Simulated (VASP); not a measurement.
Here is a VASP 6.6.1 calculation.

Contents of INCAR:

```
ALGO = Normal
EDIFF = 1E-6
ENCUT = 520
GGA = PE
ISIF = 2
ISMEAR = 1
LASPH = T
LCHARG = F
LREAL = Auto
LWAVE = F
NBANDS = 134
NELM = 100
PREC = Accurate
SIGMA = 0.1
```

The input KPOINTS:

```
k-points
0
Gamma
  3 2 3
```

The input POSCAR:

```
Si16Ni16H
1.0
   -5.1384090900      3.3970616900      5.5985037400
    5.1384090900     -3.3970616900      5.5985037400
    5.1384090900      3.3970616900     -5.5985037400
Si Ni H
16 16 1
Direct
    0.1667064101      0.2071449633      0.7869101311
    0.1666478153      0.7112840082      0.2897668149
    0.6707108662      0.2068508756      0.2903409141
    0.6723444527      0.7115656197      0.7952301048
    0.3369979029      0.2916176955      0.2061612946
    0.3336523121      0.8009003316      0.7182037212
    0.8314082580      0.3001526002      0.7196927758
    0.8316845422      0.7986050791      0.2183566537
    0.3318647036      0.1214466495      0.5398894859
    0.3324006687      0.6231895736      0.0395612035
    0.8323212343      0.1211425356      0.0404273164
    0.8347979541      0.6232889706      0.5419698266
    0.1596777915      0.3809405976      0.4718287593
    0.1683312071      0.8855884415      0.9683707194
    0.6688212343      0.3869418728      0.9687337824
    0.6700065824      0.8881450279      0.4689843464
    0.4698635071      0.1032384217      0.8836586562
    0.4708549769      0.6019577744      0.3818910015
    0.9672204630      0.0996022359      0.3831309166
    0.9685134153      0.6025483453      0.8845438661
    0.0321070113      0.4064961824      0.1268811549
    0.0324437255      0.9055640477      0.6253353019
    0.5305630815      0.4067198860      0.6255282414
    0.5314689671      0.9052149284      0.1240110205
    0.0293260467      0.4153227717      0.6370757685
    0.0325361247      0.9156868145      0.1344901614
    0.5330794371      0.4153157534      0.1333183036
    0.5321040935      0.9142287618      0.6326997469
    0.4687464869      0.0943785801      0.3751648460
    0.4679568883      0.5934174562      0.8734201965
    0.9699800188      0.0944275337      0.8763562358
    0.9702786650      0.5932374440      0.3759286198
    0.3222905865      0.4657753864      0.3939556708
```

Potentials or basis: VASP PAW PBE potentials, release 64 (Si, Ni, H).

Command:

```sh
$ cat potpaw_PBE.64/Si/POTCAR potpaw_PBE.64/Ni/POTCAR potpaw_PBE.64/H/POTCAR > POTCAR
$ mpirun -np 1 vasp_std > vasp.out
```

Question: Predict the pressure.

Answer: 1.5 GPa.

Question: What does it give for the band gap on the k mesh?

Answer: Zero (an odd number of electrons rules out a gap without spin polarisation).

Stress tensor (GPa, compression positive):
```
 2.43 -0.17 -0.47
-0.17  1.31 -0.14
-0.47 -0.14  0.73
```

Caveat: the k points lie up to 0.41 Å⁻¹ apart, too coarse for converged energies and pressures of a metal; an odd number of electrons without spin polarisation forces a metal; a magnetic or distorted state may lie lower. Spin polarisation is off, so any magnetic state and its effect on volume and gap are missing.

Timing: the PBE single point behind this (33 atoms in its input) took 74 min (wall time) on one MPI rank of Intel Xeon 8259CL. The host was shared, so the time is rough.
